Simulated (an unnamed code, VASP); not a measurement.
Two plane-wave programs on SiC

```
Si C
1.0
     3.08320   -0.06038   -0.16796
    -1.59389    2.94133   -0.06139
    -0.27573   -0.27556    4.63415
Si C
2 2
Direct
  0.32402 0.61413 0.01574
  0.69272 0.45811 0.51685
  0.32604 0.64326 0.36716
  0.65721 0.28450 0.87025
```

Change from the starting cell: all atoms moved at random (sigma 0.1 Å a component), cell strained at random (sigma 0.05).

Alike in both runs: task single point; functional r2SCAN; k mesh 12 × 12 × 6; occupations gaussian, width 0.05 eV; no spin polarisation.

|  | VASP | unnamed code |
| --- | --- | --- |
| version | VASP 6.6.1 | unnamed code |
| potentials or method | VASP PAW PBE potentials, release 64 (Si, C) | scalar-relativistic, plane waves, PAW |
| plane-wave cutoff (eV) | 520 | 500 |
| valence electrons in the cell | 16 | 16 |

VASP gave:

| Item | Value |
| --- | --- |
| gap on the k mesh at the Fermi level (eV) | 0.45 |
| least direct gap on the mesh (eV) | 1.48 |
| pressure (GPa) | 22.1 |
| traceless stress, the component that is largest in VASP (GPa) | 53.10 |
| rms of the force components (eV/Å) | 3.015 |

Which values does the unnamed code return?

gap on the k mesh at the Fermi level (eV): 0.46; least direct gap on the mesh (eV): 1.49; pressure (GPa): 22.4; traceless stress, the component that is largest in VASP (GPa): 53.02; rms of the force components (eV/Å): 3.030.

VASP's potentials were made for PBE, not for r2SCAN. Atom by atom the forces differ by 0.018 eV/Å (rms over components).

Time and hardware:

- unnamed code: 24 s of wall time on 2 threads of a virtual AMD Turin (Zen 5), started by `dft run input.yaml --threads 2 --pin off --max-ram 5120MiB --backend cpu --events-out ev --progress --plain --runs-dir out`.

Each run was timed once on a shared host, so it is rough. A time includes anything else that the run computed. The unnamed code was a development build.
